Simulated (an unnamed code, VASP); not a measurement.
**One calculation of Na3Mn, two programs**

```
CELL_PARAMETERS angstrom
4.18818 0.00000 0.00000
0.00000 4.18818 0.00000
0.00000 0.00000 4.18818
ATOMIC_POSITIONS crystal
Na 0.00000 0.50000 0.50000
Na 0.50000 0.00000 0.50000
Na 0.50000 0.50000 0.00000
Mn 0.00000 0.00000 0.00000
```

Alike in both runs: task relaxation of cell and atoms; functional PBE; k mesh 4 × 4 × 4; occupations gaussian, width 0.1 eV; collinear spin.

|  | VASP | unnamed code |
| --- | --- | --- |
| version | VASP 6.6.1 | unnamed code |
| potentials or method | VASP PAW PBE potentials, release 64 (Na_pv, Mn_pv), cutoff 600 eV | scalar-relativistic, plane waves, PAW |
| valence electrons in the cell | 34 | 42 |

```csv
,VASP,unnamed code,unnamed code less VASP
"gap on the k mesh at the Fermi level, each at its own relaxed structure (eV)",none,none,-
net moment per atom (μB),1.09,1.11,+0.012
size of the moment on the site where the two differ most (μB),4.25,4.56,+0.314
relaxed volume (Å³/atom),28.75,29.79,+1.047
relaxed cell length with the largest relative difference (Å),4.863,4.921,+0.0583
```

Site moments also hang on the region over which each program counts them. A gap of «none» marks a metal or a gap that the smearing closes. VASP's potentials hold 34 valence electrons a cell and the unnamed code's 42, so a difference there can come from the potentials and not from the codes.

The k mesh is coarse, so the values compare programs but aren't converged. Noted on VASP's run: the volume moved by over 15 %.

Time and hardware:

- unnamed code: 23 s of wall time on 1 thread of an Intel Xeon Platinum 8375C (Ice Lake), started by `dft run input.yaml --threads 1 --pin off --max-ram 2560MiB --backend cpu --events-out ev --progress --plain --runs-dir out`.

Each time is that of a single run on a host shared with other jobs, which can slow it. The unnamed code's time covers its whole relaxation, of 8 steps. The unnamed code was a development build. These times show the scale of the cost.
